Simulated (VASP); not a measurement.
# PtSe2 in VASP: further runs, part 2 of 2

VASP 6.6.1. Earlier steps stand in the parts before.

## 4. Single point, PBE+D3(BJ)

This run uses another cell than the first one.

Contents of INCAR:

```
  PREC = Accurate
  ENCUT = 400
  EDIFF = 1E-6
  ISMEAR = 0
  SIGMA = 0.02
  LREAL = False
  LASPH = True
  NELM = 120
  ALGO = Normal
  ISIF = 2
  LWAVE = False
  LCHARG = False
  LDIPOL = True
  IDIPOL = 3
  DIPOL = 0.5 0.5 0.500
  GGA = PE
  IVDW = 12
  NBANDS = 18
  GGA_COMPAT = False
  NELMDL = -8
```

Contents of KPOINTS:

```
regular mesh
0
Gamma
  9 9 1
```

Contents of POSCAR:

```
PtSe2
1.0
    3.6580000000      0.0000000000      0.0000000000
   -1.8290000000      3.1679209270      0.0000000000
    0.0000000000      0.0000000000     31.1212903780
Se Pt
2 1
Direct
    0.6666666667      0.3333333333      0.4567016668
    0.3333333333      0.6666666667      0.5432983332
    0.0000000000      0.0000000000      0.5000000000
```

Potentials or basis: VASP PAW PBE potentials, release 64 (Se, Pt).

Command:

```console
cat potpaw_PBE.64/Se/POTCAR potpaw_PBE.64/Pt/POTCAR > POTCAR
mpirun -np 1 vasp_std > vasp.out
```

OUTCAR:

```text
PREC = Accurate
   ENCUT = 400
   EDIFF = 1E-6
   ISMEAR = 0
   LREAL = False
   LASPH = True
   NELM = 120
   ISIF = 2
   GGA = PE
   IVDW = 12
   NELMDL = -8
 IVDW          = 12

 ion  position               nearest neighbor table
   1  0.667  0.333  0.457-   3 2.51   3 2.51   3 2.51
   2  0.333  0.667  0.543-   3 2.51   3 2.51   3 2.51
   3  0.000  0.000  0.500-   1 2.51   2 2.51   2 2.51   1 2.51   1 2.51   2 2.51

  LATTYP: Found a hexagonal cell.
 ALAT       =     3.6580000000
 C/A-ratio  =     8.5077338376

  Lattice vectors:

 A1 = (   3.6580000000,   0.0000000000,   0.0000000000)
[... 438 lines left out ...]
  --------------------------------------------------------------------------------------
  -------------------------------------------------------------------------------------
  Total       1.01618     1.01618     0.13738    -0.00000     0.00000     0.00000
  in kB       4.51447     4.51447     0.61030    -0.00000     0.00000     0.00000
  external pressure =        3.21 kB  Pullay stress =        0.00 kB

 VOLUME and BASIS-vectors are now :
 -----------------------------------------------------------------------------
  energy-cutoff  :      400.00
  volume of cell :      360.64
      direct lattice vectors                 reciprocal lattice vectors
     3.658000000  0.000000000  0.000000000     0.273373428  0.157832222  0.000000000
    -1.829000000  3.167920927  0.000000000     0.000000000  0.315664445  0.000000000
     0.000000000  0.000000000 31.121290378     0.000000000  0.000000000  0.032132344

 POSITION                                       TOTAL-FORCE (eV/Angst)
 -----------------------------------------------------------------------------------
      1.82900      1.05597     14.21315        -0.000000     -0.000000     -0.060727
     -0.00000      2.11195     16.90815         0.000000      0.000000      0.060727
      0.00000      0.00000     15.56065         0.000000      0.000000      0.000000
 -----------------------------------------------------------------------------------
    total drift:                                0.000000     -0.000000      0.000000

  FREE ENERGIE OF THE ION-ELECTRON SYSTEM (eV)
  ---------------------------------------------------
  free  energy   TOTEN  =       -15.1703468857 eV

  energy  without entropy=      -15.1703468857  energy(sigma->0) =      -15.17034689

 vacuum level on the upper side and lower side of the slab         1.863         1.863
```

OSZICAR:

```text
N       E                     dE             d eps       ncg     rms          rms(c)
DAV:   1     0.161364944250E+03    0.16136E+03   -0.59311E+03   432   0.690E+02
DAV:   2     0.299379607110E+01   -0.15837E+03   -0.14596E+03   690   0.145E+02
DAV:   3    -0.148203972065E+02   -0.17814E+02   -0.17647E+02   560   0.627E+01
[... 22 lines left out ...]
DAV:  26    -0.142531426567E+02   -0.19446E-04   -0.14985E-05   516   0.180E-02    0.216E-03
DAV:  27    -0.142531516291E+02   -0.89724E-05   -0.26349E-07   438   0.246E-03    0.137E-03
DAV:  28    -0.142531580910E+02   -0.64619E-05   -0.20791E-07   436   0.207E-03    0.201E-03
DAV:  29    -0.142531606929E+02   -0.26020E-05   -0.43888E-08   438   0.937E-04    0.200E-03
DAV:  30    -0.142531614095E+02   -0.71654E-06   -0.90196E-08   466   0.140E-03
   1 F= -.15170347E+02 E0= -.15170347E+02  d E =-.345382E-19
```

stdout:

```text
POSCAR found type information on POSCAR SePt
 POSCAR found :  2 types and       3 ions
 scaLAPACK will be used
 LDA part: xc-table for (Slater+PW92), standard interpolation
 POSCAR, INCAR and KPOINTS ok, starting setup
 FFT: planning ... GRIDC
 FFT: planning ... GRID_SOFT
 FFT: planning ... GRID
 WAVECAR not read
 entering main loop
```

It took 62 s on 1 thread of Intel Xeon 8481C, shared host; peak memory 0.35 GiB.

Results:

```
Free energy                : -15.1703 eV
Largest force              : 0.061 eV/Å
Band gap on the k mesh     : 1.30 eV (least direct gap 1.52 eV)
Dispersion energy per atom : -0.306 eV
```

Forces on the atoms (eV/Å):
```
Se   0.000  0.000 -0.061
Se   0.000  0.000  0.061
Pt   0.000  0.000  0.000
```

Levels at points of the mesh, in eV from the valence-band top:
```csv
k point,band 7,band 8,band 9,band 10,band 11,band 12,band 13,band 14,band 15,band 16
"(0.00, 0.00, 0.00)",-3.01,-1.47,-0.85,0.00,0.00,2.95,2.95,4.46,5.11,5.54
```

Caveat: spin-orbit coupling is left out, which moves the levels of the heavy elements.

## 5. The runs side by side

```tsv
cell	gap on the mesh (eV)	largest force (eV/Å)
a = 3.707, b = 3.707, c = 31.121 Å, angles 90.0, 90.0, 120.0°, 3 atoms, atomic positions A	1.40	0.28
a = 3.608, b = 3.608, c = 31.121 Å, angles 90.0, 90.0, 120.0°, 3 atoms, atomic positions B	1.24	0.14
a = 3.658, b = 3.658, c = 31.121 Å, angles 90.0, 90.0, 120.0°, 3 atoms, atomic positions C	1.30	0.06
```

Alike in all rows: task single point; level PBE+D3(BJ); potentials or basis VASP PAW PBE potentials, release 64 (Se, Pt); no spin polarisation; k mesh 9 × 9 × 1; cutoff (eV) 400; smearing gaussian 0.02 eV.

Caveats: spin-orbit coupling is left out, which moves the levels of the heavy elements.

Total energies depend on the potentials used, so only differences within one code and one set of settings carry meaning.
